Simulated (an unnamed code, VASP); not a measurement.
TaC in VASP and in the unnamed code

```xyz
2
Lattice="0.0000 2.2666 2.2666 2.2666 0.0000 2.2666 2.2666 2.2666 0.0000" Properties=species:S:1:pos:R:3 pbc="T T T"
Ta    0.0000    0.0000    0.0000
C     2.2666    2.2666    2.2666
```

Change from the starting cell: volume scaled by 1.06.

Alike in both runs: task single point; functional LDA; k mesh 10 × 10 × 10; occupations fermi-dirac, width 0.05 eV; no spin polarisation.

|  | VASP | unnamed code |
| --- | --- | --- |
| version | VASP 6.6.1 | unnamed code |
| potentials or method | VASP PAW LDA potentials, release 64 (Ta_pv, C), cutoff 600 eV | all-electron LAPW, scalar-relativistic |

The unnamed code gave:

| Property | Result |
| --- | --- |
| gap on the k mesh at the Fermi level (eV) | none |
| pressure (GPa) | -24.4 |

Problem. Which values does VASP return?

Solution. gap on the k mesh at the Fermi level (eV): none; pressure (GPa): -23.1.

LDA's correlation is that of Perdew and Zunger in VASP and of Perdew and Wang (1992) in the unnamed code. A gap of «none» marks a metal or a gap that the smearing closes. The unnamed code ran all-electron here, and VASP with PAW potentials.

Spin-orbit coupling is off throughout.

How long it took:

|  | VASP | unnamed code |
| --- | --- | --- |
| wall time | not given | 6.7 s |
| run on | 1 core | 1 thread |
| processor | Intel Xeon Platinum 8488C (Sapphire Rapids) | Intel Xeon 6975P-C (Granite Rapids) |
| launch command | `mpirun -np 1 vasp_std > vasp.out` | `dft run input.yaml --threads 1 --pin off --max-ram 3072MiB --backend cpu --events-out ev --progress --plain --runs-dir out` |

Each time is that of a single run on a shared host, so it is rough. A run may also have computed things that aren't shown. The unnamed code was a development build.
